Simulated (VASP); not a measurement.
# ZrO2 (Fm-3m) in VASP: molecular dynamics with PBE+D3(BJ)

Aim: the molecular dynamics of ZrO2 with PBE+D3(BJ).

Everything below comes from runs of VASP 6.6.1. Logs are shortened: lines on timing, memory, paths and dates and some standing lists are left out, and cuts for length are marked.

**1. The cell of the first run**

Symmetry: Fm-3m, No. 225, cubic system. Conventional cell: a = 5.065 Å, b = 5.065 Å, c = 5.065 Å, α = 90.00°, β = 90.00°, γ = 90.00°. Zr (site symmetry m-3m) has 8 O at 2.19 Å within 2.9 Å. Within 2.9 Å of O (site symmetry -43m) lie 4 Zr at 2.19 Å and 6 O at 2.53 Å.

**2. Molecular dynamics, PBE+D3(BJ)**

Contents of INCAR:

```
SYSTEM = ZrO2
  ALGO = Normal
  EDIFF = 1E-5
  ENCUT = 440
  GGA = PE
  GGA_COMPAT = .FALSE.
  IBRION = 0
  ISIF = 2
  ISMEAR = -1
  ISYM = 0
  IVDW = 12
  LASPH = .TRUE.
  LCHARG = .TRUE.
  LREAL = .FALSE.
  LWAVE = .FALSE.
  MAXMIX = 40
  MDALGO = 2
  NELM = 120
  NELMIN = 4
  NSW = 40
  POTIM = 1.5
  PREC = Normal
  RANDOM_SEED = 175893 0 0
  SIGMA = 0.17
  SMASS = 0
  TEBEG = 2000.0
  TEEND = 2000.0
```

Contents of KPOINTS:

```
k-points
0
G
  2 2 2
  0 0 0
```

Contents of POSCAR:

```
ZrO2
1.0
    5.0650000000      0.0000000000      0.0000000000
    0.0000000000      5.0650000000      0.0000000000
    0.0000000000      0.0000000000      5.0650000000
Zr O
4 8
Direct
    0.0000000000      0.0000000000      0.0000000000
    0.5000000000      0.5000000000      0.0000000000
    0.5000000000      0.0000000000      0.5000000000
    0.0000000000      0.5000000000      0.5000000000
    0.2500000000      0.2500000000      0.2500000000
    0.7500000000      0.7500000000      0.7500000000
    0.7500000000      0.7500000000      0.2500000000
    0.2500000000      0.2500000000      0.7500000000
    0.7500000000      0.2500000000      0.7500000000
    0.2500000000      0.7500000000      0.2500000000
    0.2500000000      0.7500000000      0.7500000000
    0.7500000000      0.2500000000      0.2500000000
```

Potentials or basis: VASP PAW PBE potentials, release 64 (Zr_sv, O).

Command:

```console
cat potpaw_PBE.64/Zr_sv/POTCAR potpaw_PBE.64/O/POTCAR > POTCAR
mpirun -np 1 vasp_std > vasp.out
```

OUTCAR:

```text
SYSTEM = ZrO2
   EDIFF = 1E-5
   ENCUT = 440
   GGA = PE
   IBRION = 0
   ISIF = 2
   ISMEAR = -1
   ISYM = 0
   IVDW = 12
   LASPH = .TRUE.
   LREAL = .FALSE.
   NELM = 120
   NELMIN = 4
   NSW = 40
   POTIM = 1.5
   PREC = Normal
   TEBEG = 2000.0
 IVDW          = 12

 ion  position               nearest neighbor table
   1  0.000  0.000  0.000-   5 2.19   6 2.19   7 2.19   8 2.19   9 2.19  10 2.19  11 2.19  12 2.19
                             4 3.58   2 3.58   3 3.58   3 3.58   4 3.58   2 3.58   4 3.58   4 3.58
   2  0.500  0.500  0.000-   5 2.19   6 2.19   7 2.19   8 2.19   9 2.19  10 2.19  11 2.19  12 2.19
                             4 3.58   1 3.58   3 3.58   3 3.58   4 3.58   1 3.58   3 3.58   3 3.58
   3  0.500  0.000  0.500-   5 2.19   6 2.19   7 2.19   8 2.19   9 2.19  10 2.19  11 2.19  12 2.19
                             4 3.58   1 3.58   2 3.58   1 3.58   2 3.58   2 3.58   4 3.58   2 3.58
   4  0.000  0.500  0.500-   5 2.19   6 2.19   7 2.19   8 2.19   9 2.19  10 2.19  11 2.19  12 2.19
                             3 3.58   1 3.58   2 3.58   1 3.58   2 3.58   1 3.58   3 3.58   1 3.58
   5  0.250  0.250  0.250-   1 2.19   2 2.19   3 2.19   4 2.19
   6  0.750  0.750  0.750-   1 2.19   2 2.19   3 2.19   4 2.19
   7  0.750  0.750  0.250-   1 2.19   2 2.19   3 2.19   4 2.19
   8  0.250  0.250  0.750-   1 2.19   2 2.19   3 2.19   4 2.19
   9  0.750  0.250  0.750-   1 2.19   2 2.19   3 2.19   4 2.19
  10  0.250  0.750  0.250-   1 2.19   2 2.19   3 2.19   4 2.19
  11  0.250  0.750  0.750-   1 2.19   2 2.19   3 2.19   4 2.19
  12  0.750  0.250  0.250-   1 2.19   2 2.19   3 2.19   4 2.19

IMPORTANT INFORMATION: All symmetrisations will be switched off!
NOSYMM: (Re-)initialisation of all symmetry stuff for point group C_1.

----------------------------------------------------------------------------------------

                                     Primitive cell

  volume of cell :     129.9386

  direct lattice vectors                    reciprocal lattice vectors
     5.065000000  0.000000000  0.000000000     0.197433366  0.000000000  0.000000000
     0.000000000  5.065000000  0.000000000     0.000000000  0.197433366  0.000000000
     0.000000000  0.000000000  5.065000000     0.000000000  0.000000000  0.197433366

  length of vectors
     5.065000000  5.065000000  5.065000000     0.197433366  0.197433366  0.197433366

  position of ions in fractional coordinates (direct lattice)
     0.000000000  0.000000000  0.000000000
     0.500000000  0.500000000  0.000000000
     0.500000000  0.000000000  0.500000000
     0.000000000  0.500000000  0.500000000
     0.250000000  0.250000000  0.250000000
     0.750000000  0.750000000  0.750000000
     0.750000000  0.750000000  0.250000000
     0.250000000  0.250000000  0.750000000
     0.750000000  0.250000000  0.750000000
     0.250000000  0.750000000  0.250000000
     0.250000000  0.750000000  0.750000000
[... 74 lines left out ...]
   NSW    =     40    number of steps for IOM
   IBRION =      0    ionic relax: 0-MD 1-quasi-New 2-CG
   NFREE  =      0    steps in history (QN), initial steepest desc. (CG)
   ISIF   =      2    stress and relaxation
   ISYM   =      0    0-nonsym 1-usesym 2-fastsym
   POTIM  = 1.5000    time-step for ionic-motion
   TEBEG  = 2000.0;   TEEND  =2000.0 temperature during run
   PSTRESS=    0.0 pullay stress
   NELECT =      96.0000    total number of electrons
   NUPDOWN=      -1.0000    fix difference up-down
   EMIN   =  10.00;   EMAX   =-10.00  energy-range for DOS
   EFERMI =   0.00;   METHOD = LEGACY
   ISMEAR =    -1;   SIGMA  =   0.17  broadening in eV -4-tet -1-fermi 0-gaus
   EFERMI_NEDOS =   21; number of points for ismear=-14 and -15
   IALGO  =     38    algorithm
   IMIX   =      4    mixing-type and parameters
     AMIX     =   0.40;   BMIX     =  1.00
     AMIX_MAG =   1.60;   BMIX_MAG =  1.00
  volume/ion in A,a.u.               =      10.83        73.07
  Fermi-wavevector in a.u.,A,eV,Ry     =   1.479968  2.796735 29.800931  2.190307
  Thomas-Fermi vector in A             =   2.594061
   LORBIT       =      0    0 simple, 1 ext, 2 COOP (PROOUT), +10 PAW based schemes
   GGA     = PE    functional components
   LHFCALC =     F    Hartree Fock is set to
   AEXX    =    0.0000 exact exchange contribution
   IVDW    =    12    specifies the selected vdW correction
   LEPSILON=     F    determine dielectric tensor
   LRPA    =     F    only Hartree local field effects (RPA)
 molecular dynamics for ions
 non-spin polarized calculation
  energy-cutoff  :      440.00
  volume of cell :      129.94
 maximum number of plane-waves:      2800
   NGX = 17   NGY = 17   NGZ = 17

--------------------------------------- Ionic step        1  -------------------------------------------

 number of electron      96.0000007 magnetization

 Free energy of the ion-electron system (eV)
  ---------------------------------------------------
  ext. energy  EPLUGINS =         0.00000000
  ---------------------------------------------------
  free energy    TOTEN  =      -113.91706246 eV

  energy without entropy =     -113.91682608  energy(sigma->0) =     -113.91694427

------------------------ aborting loop because EDIFF is reached ----------------------------------------

 Edisp (eV)   -3.25386

 E8    (eV) :    -1.3909
[... 161 lines left out ...]
  ENERGY OF THE ELECTRON-ION-THERMOSTAT SYSTEM (eV)
  ---------------------------------------------------
% ion-electron   TOTEN  =      -117.078771  see above
  kinetic energy EKIN   =         2.753055
  kin. lattice  EKIN_LAT=         0.000000  (temperature 1936.22 K)
  nose potential ES     =        -0.000562
  nose kinetic   EPS    =         0.000009
  ---------------------------------------------------
  total energy   ETOTAL =      -114.326268 eV

[... ionic steps 4 to 37 ...]

--------------------------------------- Ionic step       38  -------------------------------------------

 number of electron      96.0000001 magnetization

------------------------ aborting loop because EDIFF is reached ----------------------------------------
[... 115 lines left out ...]
--------------------------------------- Ionic step       40  -------------------------------------------

 number of electron      96.0000002 magnetization

 Free energy of the ion-electron system (eV)
  ---------------------------------------------------
  ext. energy  EPLUGINS =         0.00000000
  ---------------------------------------------------
  free energy    TOTEN  =      -110.03172431 eV

  energy without entropy =     -110.03158020  energy(sigma->0) =     -110.03165225

 E-fermi :   8.8362     XC(G=0): -11.8098

 val. band max:        7.0464406502   @ k =   0.5000   0.0000   0.0000
 cond. band min:      10.4565882101   @ k =   0.0000   0.5000   0.5000
 fundamental gap:      3.4101475599
 Fermi energy:         8.8362294172

 k-point     1 :       0.0000    0.0000    0.0000
  band No.  band energies     occupation
      1     -40.5884      2.00000
      2     -40.5303      2.00000
      3     -40.2240      2.00000
      4     -39.7721      2.00000
      5     -19.6753      2.00000
      6     -19.3002      2.00000
[... 518 lines left out ...]
  ENERGY OF THE ELECTRON-ION-THERMOSTAT SYSTEM (eV)
  ---------------------------------------------------
% ion-electron   TOTEN  =      -113.295514  see above
  kinetic energy EKIN   =         5.397411
  kin. lattice  EKIN_LAT=         0.000000  (temperature 3796.00 K)
  nose potential ES     =        -6.539299
  nose kinetic   EPS    =         0.092299
  ---------------------------------------------------
  total energy   ETOTAL =      -114.345103 eV
```

Wall time 10 min (1 thread of Intel Xeon Platinum 8259CL at 2.50GHz (Skylake/Cascade Lake), shared host); peak memory 0.25 GiB.

Results:

- Dispersion energy per atom: -0.272 eV

Caveat: the k points lie up to 0.62 Å⁻¹ apart.
